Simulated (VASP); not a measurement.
# MnO (Fm-3m) in VASP: further runs

MnO is run at these levels: PBE; tasks: single point.

Program: VASP 6.6.1. These are calculated values, not measurements. Logs are shortened: lines on timing, memory, paths and dates and some standing lists are left out, and cuts for length are marked.

## (1) The cell of the first run

It takes space group Fm-3m (No. 225, cubic). The conventional cell has a = 4.446 Å, b = 4.446 Å, c = 4.446 Å, α = 90.00°, β = 90.00°, γ = 90.00°. Mn (site symmetry m-3m) has 6 O at 2.22 Å within 2.9 Å. O (site symmetry m-3m) has 6 Mn at 2.22 Å within 2.9 Å.

## (2) Single point, PBE

INCAR

```
ALGO = Normal
EDIFF = 1E-6
ENCUT = 600
GGA = PE
GGA_COMPAT = F
ISIF = 2
ISMEAR = -1
LASPH = T
LCHARG = T
LELF = T
LREAL = F
LVHAR = T
LWAVE = F
NBANDS = 16
NELM = 120
PREC = Accurate
SIGMA = 0.15
```

KPOINTS

```
k-points
0
Gamma
  8 8 8
```

POSCAR

```
MnO
1.0
    0.0000000000      2.2229500000      2.2229500000
    2.2229500000      0.0000000000      2.2229500000
    2.2229500000      2.2229500000      0.0000000000
Mn O
1 1
Direct
    0.0000000000      0.0000000000      0.0000000000
    0.5000000000      0.5000000000      0.5000000000
```

Potentials or basis: VASP PAW PBE potentials, release 64 (Mn_pv, O).

Command:

```console
$ cat potpaw_PBE.64/Mn_pv/POTCAR potpaw_PBE.64/O/POTCAR > POTCAR
$ mpirun -np 1 vasp_std > vasp.out
```

OUTCAR:

```text
EDIFF = 1E-6
   ENCUT = 600
   GGA = PE
   ISIF = 2
   ISMEAR = -1
   LASPH = T
   LREAL = F
   NELM = 120
   PREC = Accurate

 ion  position               nearest neighbor table
   1  0.000  0.000  0.000-   2 2.22   2 2.22   2 2.22   2 2.22   2 2.22   2 2.22
   2  0.500  0.500  0.500-   1 2.22   1 2.22   1 2.22   1 2.22   1 2.22   1 2.22

  LATTYP: Found a face centered cubic cell.
 ALAT       =     4.4459000000

  Lattice vectors:

 A1 = (   0.0000000000,   2.2229500000,   2.2229500000)
 A2 = (   2.2229500000,   0.0000000000,   2.2229500000)
 A3 = (   2.2229500000,   2.2229500000,   0.0000000000)

Analysis of symmetry for initial positions (statically):
=====================================================================
 Subroutine PRICEL returns:
 Original cell was already a primitive cell.

 Routine SETGRP: Setting up the symmetry group for a
 face centered cubic supercell.

 Subroutine GETGRP returns: Found 48 space group operations
 (whereof 48 operations were pure point group operations)
 out of a pool of 48 trial point group operations.

The static configuration has the point symmetry O_h .

Analysis of symmetry for dynamics (positions and initial velocities):
=====================================================================
 Subroutine PRICEL returns:
 Original cell was already a primitive cell.

 Routine SETGRP: Setting up the symmetry group for a
 face centered cubic supercell.

 Subroutine GETGRP returns: Found 48 space group operations
 (whereof 48 operations were pure point group operations)
 out of a pool of 48 trial point group operations.

The dynamic configuration has the point symmetry O_h .

 Subroutine INISYM returns: Found 48 space group operations
 (whereof 48 operations are pure point group operations),
 and found     1 'primitive' translations

----------------------------------------------------------------------------------------

                                     Primitive cell

  volume of cell :      21.9694

  direct lattice vectors                    reciprocal lattice vectors
     0.000000000  2.222950000  2.222950000    -0.224926337  0.224926337  0.224926337
     2.222950000  0.000000000  2.222950000     0.224926337 -0.224926337  0.224926337
     2.222950000  2.222950000  0.000000000     0.224926337  0.224926337 -0.224926337

  length of vectors
     3.143726038  3.143726038  3.143726038     0.389583843  0.389583843  0.389583843

  position of ions in fractional coordinates (direct lattice)
     0.000000000  0.000000000  0.000000000
     0.500000000  0.500000000  0.500000000

  ion indices of the primitive-cell ions
   primitive index   ion index
                 1           1
                 2           2

----------------------------------------------------------------------------------------

 KPOINTS: k-points

Automatic generation of k-mesh.
 Grid dimensions read from file:
 generate k-points for:    8    8    8

 Generating k-lattice:

  Cartesian coordinates                     Fractional coordinates (reciprocal lattice)
    -0.028115792  0.028115792  0.028115792     0.125000000  0.000000000  0.000000000
     0.028115792 -0.028115792  0.028115792     0.000000000  0.125000000  0.000000000
     0.028115792  0.028115792 -0.028115792     0.000000000  0.000000000  0.125000000

  Length of vectors
     0.048697980  0.048697980  0.048697980

  Shift w.r.t. Gamma in fractional coordinates (k-lattice)
     0.000000000  0.000000000  0.000000000

 Subroutine IBZKPT returns following result:
 ===========================================

 Found     29 irreducible k-points:

 Following reciprocal coordinates:
            Coordinates               Weight
  0.000000  0.000000  0.000000      1.000000
  0.125000  0.000000  0.000000      8.000000
  0.250000  0.000000  0.000000      8.000000
  0.375000  0.000000  0.000000      8.000000
  0.500000  0.000000  0.000000      4.000000
  0.125000  0.125000  0.000000      6.000000
[... 16 lines left out ...]
  0.500000  0.250000  0.125000     48.000000
 -0.375000  0.250000  0.125000     24.000000
 [... further k-points ...]
   k-points           NKPTS =     29   k-points in BZ     NKDIM =     29   number of bands    NBANDS=     16
   number of dos      NEDOS =    301   number of ions     NIONS =      2
   total plane-waves  NPLWV =  21952
   dimension x,y,z NGX =    28 NGY =   28 NGZ =   28
   dimension x,y,z NGXF=    56 NGYF=   56 NGZF=   56
   ions per type =               1   1
   NGX,Y,Z   is equivalent  to a cutoff of  14.81, 14.81, 14.81 a.u.
   NGXF,Y,Z  is equivalent  to a cutoff of  29.61, 29.61, 29.61 a.u.
 SYSTEM =  unknown system
   PREC   = accura    normal or accurate (medium, high low for compatibility)
   ISTART =      0    job   : 0-new  1-cont  2-samecut
   ICHARG =      2    charge: 1-file 2-atom 10-const
   ISPIN  =      1    spin polarized calculation?
   LNONCOLLINEAR =      F non collinear calculations
   LSORBIT =      F    spin-orbit coupling
   LASPH  =      T    aspherical Exc in radial PAW
   ENCUT  =  600.0 eV  44.10 Ry    6.64 a.u.   6.28  6.28  6.28*2*pi/ulx,y,z
   NELM   =    120;   NELMIN=  2; NELMDL= -5     # of ELM steps
   EDIFF  = 0.1E-05   stopping-criterion for ELM
   LREAL  =      F    real-space projection
   EDIFFG = 0.1E-04   stopping-criterion for IOM
   NSW    =      0    number of steps for IOM
   IBRION =     -1    ionic relax: 0-MD 1-quasi-New 2-CG
   NFREE  =      0    steps in history (QN), initial steepest desc. (CG)
   ISIF   =      2    stress and relaxation
   ISYM   =      2    0-nonsym 1-usesym 2-fastsym
   POTIM  = 0.5000    time-step for ionic-motion
   TEBEG  =    0.0;   TEEND  =   0.0 temperature during run
   PSTRESS=    0.0 pullay stress
   NELECT =      19.0000    total number of electrons
   NUPDOWN=      -1.0000    fix difference up-down
   EMIN   =  10.00;   EMAX   =-10.00  energy-range for DOS
   EFERMI =   0.00;   METHOD = LEGACY
   ISMEAR =    -1;   SIGMA  =   0.15  broadening in eV -4-tet -1-fermi 0-gaus
   EFERMI_NEDOS =   21; number of points for ismear=-14 and -15
   IALGO  =     38    algorithm
   IMIX   =      4    mixing-type and parameters
     AMIX     =   0.40;   BMIX     =  1.00
     AMIX_MAG =   1.60;   BMIX_MAG =  1.00
  volume/ion in A,a.u.               =      10.98        74.13
  Fermi-wavevector in a.u.,A,eV,Ry     =   1.559743  2.947487 33.100223  2.432798
  Thomas-Fermi vector in A             =   2.663057
   LORBIT       =      0    0 simple, 1 ext, 2 COOP (PROOUT), +10 PAW based schemes
   GGA     = PE    functional components
   LHFCALC =     F    Hartree Fock is set to
   AEXX    =    0.0000 exact exchange contribution
   IVDW    =     0    specifies the selected vdW correction
   LEPSILON=     F    determine dielectric tensor
   LRPA    =     F    only Hartree local field effects (RPA)
 non-spin polarized calculation
  energy-cutoff  :      600.00
  volume of cell :       21.97
 maximum number of plane-waves:       754
 NGX is ok and might be reduce to    28
   NGX = 13   NGY = 13   NGZ = 13

 number of electron      18.9999995 magnetization

 Free energy of the ion-electron system (eV)
  ---------------------------------------------------
  ext. energy  EPLUGINS =         0.00000000
  ---------------------------------------------------
  free energy    TOTEN  =       -14.49348323 eV

  energy without entropy =      -14.04542476  energy(sigma->0) =      -14.26945400

 E-fermi :   7.0379     XC(G=0): -12.0081

 val. band max:        7.0293849681   @ k =   0.5000   0.2500   0.1250
 cond. band min:       7.0393124654   @ k =   0.5000   0.1250   0.0000
 fundamental gap:      0.0099274973
 Fermi energy:         7.0379471398

 k-point     1 :       0.0000    0.0000    0.0000
  band No.  band energies     occupation
      1     -41.0608      2.00000
      2     -41.0608      2.00000
      3     -41.0608      2.00000
      4     -13.1336      2.00000
      5       3.2997      2.00000
      6       3.2997      2.00000
[... 8 lines left out ...]
     15      24.3952      0.00000
     16      24.3952      0.00000

 k-point     2 :       0.1250    0.0000    0.0000
  band No.  band energies     occupation
      1     -41.0710      2.00000
      2     -41.0621      2.00000
      3     -41.0621      2.00000
      4     -13.0123      2.00000
      5       2.4105      2.00000
      6       2.9307      2.00000
[... 8 lines left out ...]
     15      23.8417      0.00000
     16      23.8417      0.00000

 k-point     3 :       0.2500    0.0000    0.0000
  band No.  band energies     occupation
      1     -41.0955      2.00000
      2     -41.0651      2.00000
      3     -41.0651      2.00000
      4     -12.7049      2.00000
      5       0.9284      2.00000
      6       2.2769      2.00000
[... 8 lines left out ...]
     15      22.1426      0.00000
     16      22.1426      0.00000

 k-point     4 :       0.3750    0.0000    0.0000
  band No.  band energies     occupation
      1     -41.1198      2.00000
      2     -41.0682      2.00000
      3     -41.0682      2.00000
      4     -12.3728      2.00000
      5      -0.2236      2.00000
      6       1.7819      2.00000
[... 8 lines left out ...]
     15      20.5751      0.00000
     16      20.5751      0.00000

 k-point     5 :       0.5000    0.0000    0.0000
  band No.  band energies     occupation
      1     -41.1299      2.00000
      2     -41.0695      2.00000
      3     -41.0695      2.00000
      4     -12.2265      2.00000
      5      -0.6556      2.00000
      6       1.6037      2.00000
[... 8 lines left out ...]
     15      19.9662      0.00000
     16      19.9662      0.00000

 k-point     6 :       0.1250    0.1250    0.0000
  band No.  band energies     occupation
      1     -41.0703      2.00000
      2     -41.0645      2.00000
      3     -41.0645      2.00000
      4     -12.9774      2.00000
      5       2.0511      2.00000
      6       3.0234      2.00000
[... 8 lines left out ...]
     15      23.1215      0.00000
     16      23.1215      0.00000

 k-point     7 :       0.2500    0.1250    0.0000
  band No.  band energies     occupation
      1     -41.0884      2.00000
      2     -41.0683      2.00000
      3     -41.0670      2.00000
      4     -12.7462      2.00000
      5       1.0973      2.00000
      6       2.4379      2.00000
[... 8 lines left out ...]
     15      21.3189      0.00000
     16      22.1119      0.00000

 k-point     8 :       0.3750    0.1250    0.0000
  band No.  band energies     occupation
      1     -41.1115      2.00000
      2     -41.0714      2.00000
      3     -41.0712      2.00000
      4     -12.4371      2.00000
      5       0.1566      2.00000
      6       1.7808      2.00000
[... 8 lines left out ...]
     15      19.7773      0.00000
     16      20.9589      0.00000

 k-point     9 :       0.5000    0.1250    0.0000
  band No.  band energies     occupation
      1     -41.1254      2.00000
      2     -41.0753      2.00000
      3     -41.0719      2.00000
      4     -12.2333      2.00000
      5      -0.3940      2.00000
      6       1.4924      2.00000
[... 8 lines left out ...]
     15      18.9428      0.00000
     16      20.2793      0.00000
[... 172 lines left out ...]
 k-point    19 :       0.5000    0.3750    0.0000
  band No.  band energies     occupation
      1     -41.1183      2.00000
      2     -41.0888      2.00000
      3     -41.0835      2.00000
      4     -12.2594      2.00000
      5       0.4099      2.00000
      6       1.8902      2.00000
[... 8 lines left out ...]
     15      17.8803      0.00000
     16      21.4366      0.00000

 k-point    20 :      -0.3750    0.3750    0.0000
  band No.  band energies     occupation
      1     -41.1120      2.00000
      2     -41.1005      2.00000
      3     -41.0803      2.00000
      4     -12.1961      2.00000
      5       0.6919      2.00000
      6       0.9649      2.00000
[... 8 lines left out ...]
     15      16.1382      0.00000
     16      21.2084      0.00000

 k-point    21 :       0.5000    0.5000    0.0000
  band No.  band energies     occupation
      1     -41.1225      2.00000
      2     -41.0860      2.00000
      3     -41.0859      2.00000
      4     -12.2636      2.00000
      5       0.3868      2.00000
      6       2.3655      2.00000
[... 8 lines left out ...]
     15      18.6775      0.00000
     16      21.5912      0.00000

 k-point    22 :       0.3750    0.2500    0.1250
  band No.  band energies     occupation
      1     -41.1008      2.00000
      2     -41.0779      2.00000
      3     -41.0693      2.00000
      4     -12.5276      2.00000
      5       0.5161      2.00000
      6       2.0809      2.00000
[... 8 lines left out ...]
     15      18.7409      0.00000
     16      21.8704      0.00000

 k-point    23 :       0.5000    0.2500    0.1250
  band No.  band energies     occupation
      1     -41.1140      2.00000
      2     -41.0849      2.00000
      3     -41.0732      2.00000
      4     -12.2995      2.00000
      5       0.1096      2.00000
      6       1.5610      2.00000
[... 8 lines left out ...]
     15      17.8297      0.00000
     16      20.8367      0.00000

 k-point    24 :      -0.3750    0.2500    0.1250
  band No.  band energies     occupation
      1     -41.1198      2.00000
      2     -41.0868      2.00000
      3     -41.0754      2.00000
      4     -12.2019      2.00000
      5      -0.0369      2.00000
      6       1.3147      2.00000
[... 8 lines left out ...]
     15      17.6265      0.00000
     16      20.3644      0.00000

 [... further k-points ...]
[... 5 lines left out ...]
  --------------------------------------------------------------------------------------
  -------------------------------------------------------------------------------------
  Total       -4.2968311     -4.2968311     -4.2968311      0.0000000      0.0000000     -0.0000000
  in kB     -313.3572780   -313.3572780   -313.3572780      0.0000000      0.0000000     -0.0000000
  external PRESSURE =    -313.3572780 kB  Pullay stress =       0.0000000 kB

 VOLUME and BASIS-vectors are now :
 -----------------------------------------------------------------------------
  energy-cutoff  :      600.00
  volume of cell :       21.97
      direct lattice vectors                 reciprocal lattice vectors
     0.000000000  2.222950000  2.222950000    -0.224926337  0.224926337  0.224926337
     2.222950000  0.000000000  2.222950000     0.224926337 -0.224926337  0.224926337
     2.222950000  2.222950000  0.000000000     0.224926337  0.224926337 -0.224926337

 POSITION                                       TOTAL-FORCE (eV/Angst)
 -----------------------------------------------------------------------------------
      0.00000      0.00000      0.00000         0.000000     -0.000000      0.000000
      2.22295      2.22295      2.22295        -0.000000      0.000000     -0.000000
 -----------------------------------------------------------------------------------
    total drift:                                0.000000      0.000000      0.000000

  FREE ENERGIE OF THE ION-ELECTRON SYSTEM (eV)
  ---------------------------------------------------
  free  energy   TOTEN  =       -14.4934832281 eV

  energy  without entropy=      -14.0454247641  energy(sigma->0) =      -14.26945400
```

Run time: 22 s. Hardware: 1 thread of Intel Xeon Platinum 8375C at 2.90GHz (Ice Lake), shared host; peak memory 0.16 GiB.

What came out:

| Item | Value |
| --- | --- |
| Free energy | -14.4935 eV |
| Pressure | -31.3 GPa |

Levels at points of the mesh, in eV from the Fermi level:
| k point | band 7 | band 8 | band 9 | band 10 | band 11 | band 12 | band 13 | band 14 |
| --- | --- | --- | --- | --- | --- | --- | --- | --- |
| (0.00, 0.00, 0.00) | -3.74 | -1.14 | -1.14 | -1.14 | -0.59 | -0.59 | 0.37 | 14.86 |
| (0.50, 0.00, 0.00) | -5.43 | -0.15 | -0.15 | 0.01 | 1.72 | 1.72 | 4.37 | 8.51 |
| (0.50, 0.50, 0.00) | -4.67 | -2.32 | -0.11 | 0.14 | 0.18 | 0.18 | 6.28 | 8.39 |

Caveat: an odd number of electrons without spin polarisation forces a metal; a magnetic or distorted state may lie lower; the run has no spin polarisation; semilocal functionals often make such compounds metallic where correlation or magnetic order opens a gap, which also shifts bond lengths. With open d or f shells a metallic result of PBE can be an artefact of self-interaction; +U or a hybrid may open a gap.

## (3) Single point, PBE

INCAR

```
PREC = Accurate
ENCUT = 600
EDIFF = 1E-6
ISMEAR = -1
SIGMA = 0.1
LREAL = F
LASPH = T
NELM = 120
ALGO = Normal
ISIF = 2
LWAVE = F
LCHARG = F
GGA = PE
NBANDS = 16
GGA_COMPAT = F
```

KPOINTS

```
regular mesh
0
Gamma
  8 8 8
```

POSCAR is that of step 2.

Potentials or basis: VASP PAW PBE potentials, release 64 (Mn_pv, O).

Command:

```console
$ cat potpaw_PBE.64/Mn_pv/POTCAR potpaw_PBE.64/O/POTCAR > POTCAR
$ mpirun -np 1 vasp_std > vasp.out
```

Wall time 29 s (1 thread of Intel Xeon Platinum 8375C at 2.90GHz (Ice Lake), shared host); peak memory 0.16 GiB.

The run converged. Its results:

```yaml
Free_energy: -14.3603 eV
Pressure: -32.6 GPa
```

Levels at points of the mesh, in eV from the Fermi level:
| k point | band 8 | band 9 | band 10 | band 11 | band 12 | band 13 |
| --- | --- | --- | --- | --- | --- | --- |
| (0.00, 0.00, 0.00) | -1.14 | -1.14 | -1.14 | -0.58 | -0.58 | 0.38 |
| (0.50, 0.00, 0.00) | -0.15 | -0.15 | 0.01 | 1.72 | 1.72 | 4.38 |
| (0.50, 0.50, 0.00) | -2.31 | -0.11 | 0.15 | 0.19 | 0.19 | 6.29 |

Caveat: an odd number of electrons without spin polarisation forces a metal; a magnetic or distorted state may lie lower; the run has no spin polarisation; semilocal functionals often make such compounds metallic where correlation or magnetic order opens a gap, which also shifts bond lengths. Spin polarisation is off, so any magnetic state and its effect on volume and gap are missing.
